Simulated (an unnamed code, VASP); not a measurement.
# BeRhS3 in VASP and in the unnamed code

```
Be Rh S
1.0
     5.10099    0.00000    0.00000
    -2.55049    4.41759    0.00000
     0.00000    0.00000    4.04155
Be Rh S
1 1 3
Direct
  0.00000 0.00000 0.50000
  0.00000 0.00000 0.00000
  0.50000 0.00000 0.00000
  0.00000 0.50000 0.00000
  0.50000 0.50000 0.00000
```

Alike in both runs: task single point; functional PBE; k mesh 6 × 6 × 4; occupations gaussian, width 0.1 eV; collinear spin.

|  | VASP | unnamed code |
| --- | --- | --- |
| version | VASP 6.6.1 | unnamed code |
| potentials or method | VASP PAW PBE potentials, release 64 (Be, Rh_pv, S) | scalar-relativistic, plane waves, PAW |
| plane-wave cutoff (eV) | 520 | 420 |
| valence electrons in the cell | 35 | 37 |

```tsv
	VASP	unnamed code	unnamed code less VASP
gap on the k mesh at the Fermi level (eV)	none	none	-
pressure (GPa)	4.6	4.7	+0.07
traceless stress, the component that is largest in VASP (GPa)	3.29	3.09	-0.199
net moment per atom (μB)	0.00	0.00	0.000
```

A gap of «none» marks a metal or a gap that the smearing closes. VASP's potentials hold 35 valence electrons a cell and the unnamed code's 37, so a difference there can come from the potentials and not from the codes. The unnamed code's warnings: seeded moment not kept.

The k mesh is coarse, so the values compare programs but aren't converged.

How long it took:

|  | VASP | unnamed code |
| --- | --- | --- |
| wall time | not given | 8.6 s |
| run on | 1 core | 1 thread |
| processor | AMD EPYC 7R13 (Zen 3) | Arm Neoverse V2 |
| launch command | `mpirun -np 1 vasp_std > vasp.out` | `dft run input.yaml --threads 1 --pin off --max-ram 2560MiB --backend cpu --events-out ev --progress --plain --runs-dir out` |

Each time is that of a single run on a host shared with other jobs, which can slow it. A time includes anything else that the run computed. The unnamed code was a development build. These times show the scale of the cost.
